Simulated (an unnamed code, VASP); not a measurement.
Te2Pt in VASP and in the unnamed code

```
Te Pt
1.0
     4.00038    0.00000    0.00000
    -2.00019    3.46443    0.00000
     0.00000    0.00000   62.00699
Te Pt
8 4
Direct
  0.66667 0.33333 0.35464
  0.33333 0.66667 0.39799
  0.66667 0.33333 0.43700
  0.33333 0.66667 0.48055
  0.66667 0.33333 0.51945
  0.33333 0.66667 0.56300
  0.66667 0.33333 0.60201
  0.33333 0.66667 0.64536
  0.00000 0.00000 0.37659
  0.00000 0.00000 0.45872
  0.00000 0.00000 0.54128
  0.00000 0.00000 0.62341
```

Alike in both runs: functional LDA; k mesh 12 × 12 × 1; occupations gaussian, width 0.1 eV; no spin polarisation.

The unnamed code relaxed the structure, and its values are those at the end. VASP's run is a single point on that final structure, the one shown.

|  | VASP | unnamed code |
| --- | --- | --- |
| version | VASP 6.6.1 | unnamed code |
| potentials or method | VASP PAW LDA potentials, release 64 (Te, Pt) | scalar-relativistic, plane waves, PAW |
| plane-wave cutoff (eV) | 400 | 420 |
| valence electrons in the cell | 88 | 200 |

|  | VASP | unnamed code | unnamed code less VASP |
| --- | --- | --- | --- |
| gap on the k mesh at the Fermi level (eV) | none | none | - |
| rms of the force components (eV/Å) | 0.019 | 0.000 | -0.0190 |

LDA's correlation is that of Perdew and Zunger in VASP and of Perdew and Wang (1992) in the unnamed code. A gap of «none» marks a metal or a gap that the smearing closes. VASP's potentials hold 88 valence electrons a cell and the unnamed code's 200, so a difference there can come from the potentials and not from the codes.

Spin-orbit coupling is off throughout.

Run times:

|  | VASP | unnamed code |
| --- | --- | --- |
| wall time | not given | 212 s |
| run on | 1 core | 8 threads |
| processor | Intel Xeon Platinum 8375C (Ice Lake) | Arm Neoverse V1 |
| launch command | `mpirun -np 1 vasp_std > vasp.out` | `dft run input.yaml --threads 8 --pin off --max-ram 22528MiB --backend cpu --events-out ev --progress --plain --runs-dir out` |

Each run was timed once on a shared host, so it is rough. The unnamed code's time covers its whole relaxation, of 7 steps. The unnamed code was a development build.
